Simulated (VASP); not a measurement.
Crystal: Mg3CdS4.

```
Mg Cd S
1.0
     3.67265    0.12135   -0.01983
     0.12135    3.61902    0.00006
    -0.05618    0.00018   10.65920
Mg Cd S
3 1 4
Direct
  0.03647 0.97687 0.75214
  0.46373 0.51242 0.00705
  0.98154 0.03718 0.23641
  0.49441 0.45717 0.48871
  0.02561 0.03065 0.99375
  0.48668 0.51215 0.23919
  0.99997 0.95317 0.51173
  0.51159 0.52040 0.77102
```

- Program: VASP 6.6.1
- Task: relaxation of cell and atoms
- Functional: PBE
- Potentials or basis: VASP PAW PBE potentials, release 64 (Mg, Cd, S)
- Cutoff: 600 eV
- k mesh: 4 × 4 × 2
- Occupations: gaussian, width 0.1 eV
- Spin: no spin polarisation

At the start: pressure 6.9 GPa; volume 17.69 Å³/atom.

Task: How do energy, volume and symmetry change on relaxing?

Result: Over 20 steps the energy falls by 89.9 meV/atom and the volume is 18.69 Å³/atom (+5.7 %); space group P4/mmm (No. 123, to 0.05 Å).

The path:
| step | energy change (eV) | largest force (eV/Å) | pressure (GPa) | volume (Å³) |
| --- | --- | --- | --- | --- |
| 1 | 0.0000 | 1.3044 | 6.91 | 141.51 |
| 2 | -0.4670 | 0.5844 | -2.78 | 157.62 |
| 3 | -0.4801 | 0.6571 | -1.59 | 154.92 |
| 4 | -0.5742 | 0.4148 | -0.66 | 152.32 |
| 5 | -0.6169 | 0.4438 | 0.81 | 149.05 |
| 6 | -0.6516 | 0.3659 | 0.06 | 150.21 |
| 7 | -0.6642 | 0.3084 | -0.66 | 151.49 |
| 8 | -0.6881 | 0.1627 | 0.14 | 149.65 |
| 9 | -0.6917 | 0.1560 | 0.65 | 148.60 |
| 10 | -0.7024 | 0.1318 | -0.18 | 150.20 |
| 11 | -0.7024 | 0.1351 | -0.23 | 150.30 |
| 12 | -0.7078 | 0.0991 | -0.01 | 149.84 |
| 13 | -0.7108 | 0.1000 | 0.32 | 149.17 |
| 14 | -0.7144 | 0.0803 | -0.09 | 149.99 |
| 15 | -0.7147 | 0.0737 | -0.24 | 150.32 |
| 16 | -0.7168 | 0.0567 | 0.00 | 149.83 |
| 17 | -0.7171 | 0.0657 | 0.12 | 149.59 |
| 18 | -0.7184 | 0.0454 | 0.00 | 149.84 |
| 19 | -0.7189 | 0.0285 | -0.13 | 150.09 |
| 20 | -0.7191 | 0.0213 | 0.15 | 149.54 |

Final structure:
```cif
data_structure
_symmetry_space_group_name_H-M 'P 1'
_symmetry_Int_Tables_number 1
_cell_length_a 3.7590
_cell_length_b 3.7589
_cell_length_c 10.5829
_cell_angle_alpha 89.993
_cell_angle_beta 90.004
_cell_angle_gamma 89.976
_cell_volume 149.54
loop_
_atom_site_label
_atom_site_type_symbol
_atom_site_fract_x
_atom_site_fract_y
_atom_site_fract_z
_atom_site_occupancy
Mg1 Mg 0.99846 0.99960 0.75440 1
Mg2 Mg 0.50086 0.50092 0.00009 1
Mg3 Mg 0.99936 0.99963 0.24514 1
Cd1 Cd 0.50042 0.49872 0.49986 1
S1 S 0.00039 0.00112 0.00005 1
S2 S 0.50023 0.49995 0.24291 1
S3 S 0.00011 0.99948 0.50017 1
S4 S 0.50018 0.50058 0.75738 1
```

Caveat: the k points lie up to 0.42 Å⁻¹ apart in the final cell.

Run time: the PBE cell relaxation behind this (8 atoms in its input) took 14 min (wall time) on one MPI rank of AMD EPYC 7R13 (Zen 3). Command: `mpirun -np 1 vasp_std > vasp.out`. The host was shared, so the time is rough.
